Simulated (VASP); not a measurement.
Set up this calculation in VASP 6.6.1, as the native input.

| Item | Value |
| --- | --- |
| Task | single point |
| Functional | r2SCAN |
| Potentials or basis | VASP PAW PBE potentials, release 64 (Pd, Co, O) |
| Cutoff | 520 eV |
| k mesh | 7 × 7 × 3, shifted |
| Occupations | fermi-dirac, width 0.0816 eV |
| Spin | collinear spin, ferrimagnetic start |
| Starting moments | [-0.01, -0.02, 0.02, -0.01] μB |
| Hubbard terms | Co d U = 5.21 eV, Pd d U = 0.74 eV |
| Dipole correction | no |
| Further INCAR settings | ALGO = Normal; EDIFF = 1e-07; NBANDS = 28 |

Crystal: CoPdO2.

```
CELL_PARAMETERS angstrom
1.43611 2.52984 -0.01327
-1.45776 2.54234 -0.01366
0.00804 -1.72330 5.97146
ATOMIC_POSITIONS crystal
Pd 0.91616 0.05457 0.95463
Co 0.49406 0.57668 0.48645
O 0.14159 0.18858 0.32854
O 0.99390 0.87106 0.63200
```

One way to write it, as run:

POSCAR

```
CoPdO2
1.0
    1.4361110000      2.5298360000     -0.0132690000
   -1.4577630000      2.5423370000     -0.0136620000
    0.0080400000     -1.7232970000      5.9714560000
Pd Co O
1 1 2
Direct
    0.9161630000      0.0545730000      0.9546330000
    0.4940640000      0.5766840000      0.4864470000
    0.1415860000      0.1885830000      0.3285420000
    0.9939030000      0.8710630000      0.6319980000
```

INCAR.step1

```
SYSTEM = CoPdO2
  PREC = Accurate
  ENCUT = 520
  ISMEAR = -5
  SIGMA = 0.0816
  LREAL = .False.
  LASPH = .True.
  NELM = 150
  ISPIN = 2
  MAGMOM = -0.01 -0.02 0.02 -0.01
  LMAXMIX = 4
  LDAU = .True.
  LDAUTYPE = 2
  LDAUL = 2 2 -1
  LDAUU = 0.74 5.21 0
  LDAUJ = 0 0 0
  NBANDS = 28
  GGA = PE
  ALGO = Normal
  EDIFF = 1E-4
  LWAVE = .True.
  LCHARG = .False.
```

INCAR.step2

```
SYSTEM = CoPdO2
  PREC = Accurate
  ENCUT = 520
  EDIFF = 1E-7
  ISMEAR = -1
  SIGMA = 0.0816
  LREAL = .False.
  LASPH = .True.
  NELM = 150
  ALGO = Normal
  ISIF = 2
  LWAVE = .False.
  LCHARG = .False.
  ISPIN = 2
  MAGMOM = -0.01 -0.02 0.02 -0.01
  LORBIT = 10
  LMAXMIX = 4
  LDAU = .True.
  LDAUTYPE = 2
  LDAUL = 2 2 -1
  LDAUU = 0.74 5.21 0
  LDAUJ = 0 0 0
  LDAUPRINT = 1
  METAGGA = R2SCAN
  LMIXTAU = .True.
  NBANDS = 28
  ISTART = 1
```

KPOINTS

```
Automatic mesh
0
Gamma
  7 7 3
  0 0.5 0
```

Potentials or basis: VASP PAW PBE potentials, release 64 (Pd, Co, O).

The run is started by

```console
$ cat potpaw_PBE.64/Pd/POTCAR potpaw_PBE.64/Co/POTCAR potpaw_PBE.64/O/POTCAR > POTCAR
$ cp INCAR.step1 INCAR
$ mpirun -np 1 vasp_std > vasp.out
$ cp INCAR.step2 INCAR
$ mpirun -np 1 vasp_std > vasp.out
```

It gave:

```
Pressure                                              : 1.9 GPa
Largest force                                         : 8.270 eV/Å
Net moment                                            : 0.00 μB per cell
Valence electrons inside the program's atomic spheres : Pd 9.27; Co 8.55; O 5.01, 5.10
```

Caveat: the k points lie up to 0.36 Å⁻¹ apart; the PAW data sets were made with another functional, which shifts forces and pressure a little; tetrahedron occupations give inexact forces and stress in metals.

Run time: 11 min on 1 thread of Intel(R) Xeon(R) 6975P-C (Granite Rapids), with other jobs on the host, peak memory 0.32 GiB.
